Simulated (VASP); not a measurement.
Wanted: the native input for a VASP 6.6.1 run.

```
Task                   : single point
Functional             : PBE
Potentials or basis    : VASP PAW PBE potentials, release 64 (Fe, Cl)
Cutoff                 : 600 eV
k mesh                 : 1 × 1 × 1
Occupations            : fermi-dirac, width 0.1 eV
Spin                   : collinear spin, antiferromagnetic start
Starting moments       : [2.0, -2.0, 0.0, 0.0] μB
Dipole correction      : no
Further INCAR settings : ALGO = Normal; EDIFF = 1e-06; NBANDS = 27
```

The structure of FeCl lies in POSCAR:

```
FeCl
1.0
    3.3207490000      0.0000000000      0.0000000000
    0.0000000000      3.3093480000      0.0000000000
    0.0000000000      0.0000000000      4.6953600000
Fe Cl
2 2
Direct
    0.0020984000      0.0004355200      0.0012762900
    0.4974693700      0.4964020300      0.4976650700
    0.4987589300      0.5032110000      0.0030727800
   -0.0008288100      0.0012548600      0.5029625400
```

These files were run (other wordings do the same):

INCAR

```
SYSTEM = FeCl
PREC = Accurate
ENCUT = 600
EDIFF = 1E-6
ISMEAR = -1
SIGMA = 0.1
LREAL = .FALSE.
LASPH = .TRUE.
NELM = 200
ALGO = Normal
ISIF = 2
LWAVE = .FALSE.
LCHARG = .FALSE.
ISPIN = 2
MAGMOM = 2 -2 0 0
LORBIT = 11
LMAXMIX = 4
GGA = PE
NBANDS = 27
GGA_COMPAT = .FALSE.
```

KPOINTS

```
Automatic mesh
0
G
  1 1 1
  0 0 0
```

Potentials or basis: VASP PAW PBE potentials, release 64 (Fe, Cl).

Run with:

```console
$ cat potpaw_PBE.64/Fe/POTCAR potpaw_PBE.64/Cl/POTCAR > POTCAR
$ mpirun -np 1 vasp_gam > vasp.out
```

Results of the run:

```
Pressure                                              : 29.3 GPa
Largest force                                         : 0.333 eV/Å
Band gap on the k mesh                                : 0.49 eV
Net moment                                            : 0.00 μB per cell
Site moments                                          : Fe +2.60, -2.60; Cl -0.01, +0.01 μB
Valence electrons inside the program's atomic spheres : Fe 6.87; Cl 5.38
```

Caveat: the k points lie up to 1.90 Å⁻¹ apart.

Run time: 69 s on 1 thread of AMD EPYC 7R13, with other jobs on the host, peak memory 0.16 GiB.
